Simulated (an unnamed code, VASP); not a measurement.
## Two plane-wave programs on N

File POSCAR:

```
N
1.0
    5.8932655369      0.0000000000      0.0000000000
    0.0000000000      5.8932655369      0.0000000000
    0.0000000000      0.0000000000      5.8932655369
N
4
Direct
    0.0000132689      0.0000132689      0.0000132689
    0.4999867311      0.9999867311      0.5000132689
    0.5000132689      0.4999867311      0.9999867311
    0.9999867311      0.5000132689      0.4999867311
```

File INCAR.step1:

```
PREC     = Accurate       # precision mode
ENCUT    = 520            # plane-wave cutoff, eV
EDIFF    = 1E-5           # SCF threshold, eV
ISMEAR   = 0              # smearing method
SIGMA    = 0.02           # smearing width, eV
LREAL    = F              # projectors in reciprocal space
LASPH    = T              # aspherical terms in the spheres
NELM     = 150            # most SCF steps
ALGO     = Normal         # electronic algorithm
ISIF     = 2              # what is computed and relaxed
LWAVE    = T              # write WAVECAR
LCHARG   = F              # write CHGCAR
ISPIN    = 2              # spin polarisation
MAGMOM   = 3.24 3.24 3.24 3.24 # initial moments
LORBIT   = 11             # projections on sites
NBANDS   = 22             # bands
GGA      = PE             # functional
KPAR     = 4
```

Contents of INCAR.step2:

```
PREC     = Accurate       # precision mode
ENCUT    = 520            # plane-wave cutoff, eV
EDIFF    = 1E-6           # SCF threshold, eV
ISMEAR   = 0              # smearing method
SIGMA    = 0.02           # smearing width, eV
LREAL    = F              # projectors in reciprocal space
LASPH    = T              # aspherical terms in the spheres
NELM     = 150            # most SCF steps
ALGO     = Normal         # electronic algorithm
ISIF     = 2              # what is computed and relaxed
LWAVE    = F              # write WAVECAR
LCHARG   = F              # write CHGCAR
ISPIN    = 2              # spin polarisation
MAGMOM   = 3.24 3.24 3.24 3.24 # initial moments
LORBIT   = 11             # projections on sites
GGA      = PE             # functional
LHFCALC  = T              # exact exchange
AEXX     = 0.25           # exact-exchange fraction
PRECFOCK = Normal       
NBANDS   = 22             # bands
ISTART   = 1            
KPAR     = 4
```

Contents of KPOINTS:

```
Automatic mesh
0
Gamma
  4 4 4
```

Input for the unnamed code:

```yaml
crystal:
  lattice:
    - [5.8932655369, 0.0, 0.0]
    - [0.0, 5.8932655369, 0.0]
    - [0.0, 0.0, 5.8932655369]
  atoms:
    - { symbol: "N", position: [1.32689e-05, 1.32689e-05, 1.32689e-05], spin: 3.24 }
    - { symbol: "N", position: [0.4999867311, 0.9999867311, 0.5000132689], spin: 3.24 }
    - { symbol: "N", position: [0.5000132689, 0.4999867311, 0.9999867311], spin: 3.24 }
    - { symbol: "N", position: [0.9999867311, 0.5000132689, 0.4999867311], spin: 3.24 }
basis:
  ecutwfc: 420
kpoints:
  mp_grid: { grid: [4, 4, 4] }
  band_path:
    path:
      - [[0.0, 0.0, 0.0], [0.0, 1.0, 0.0], [0.25, 1.0, 0.25]]
      - [[0.75, 0.75, 0.0], [0.0, 0.0, 0.0], [0.5, 0.5, 0.5], [0.5, 1.0, 0.0], [0.0, 1.0, 0.0]]
    npoints: 4
hamiltonian:
  xc: pbe0
scf:
  occupations: { method: gaussian, width: 0.02 }
output:
  forces: true
  stress: true
  eigenvalues: true
  populations: true
  dos: { projected: true, de: 0.02 }
  bader: false
magnetization:
  spin_polarized: true
```

Alike in both runs: task single point; functional PBE0; k mesh 4 × 4 × 4; occupations gaussian, width 0.02 eV; collinear spin.

|  | VASP | unnamed code |
| --- | --- | --- |
| version | VASP 6.6.1 | unnamed code |
| potentials or method | VASP PAW PBE potentials, release 64 (N) | scalar-relativistic, plane waves, PAW |
| plane-wave cutoff (eV) | 520 | 420 |
| valence electrons in the cell | 20 | 20 |

```csv
,VASP,unnamed code,unnamed code less VASP
gap on the k mesh at the Fermi level (eV),6.77,6.77,-0.002
least direct gap on the mesh (eV),6.83,6.82,-0.001
pressure (GPa),0.0,0.0,+0.06
net moment per atom (μB),3.00,3.00,0.000
size of the moment on the site where the two differ most (μB),1.96,2.95,+0.992
```

Site moments also hang on the region over which each program counts them. The unnamed code's warnings: near symmetry operation missed by atoms, stability check not made, stress exchange threshold loose, stress scf threshold loose.

Cost of the runs:

- unnamed code: 9.0 min of wall time on 2 threads of an Arm Neoverse V2, started by `dft run input.yaml --threads 2 --pin off --max-ram 5120MiB --backend cpu --events-out ev --progress --plain --runs-dir out`.

Each run was timed once on a host shared with other jobs, which can slow it. A time includes anything else that the run computed. The unnamed code was a development build. These times show the scale of the cost.
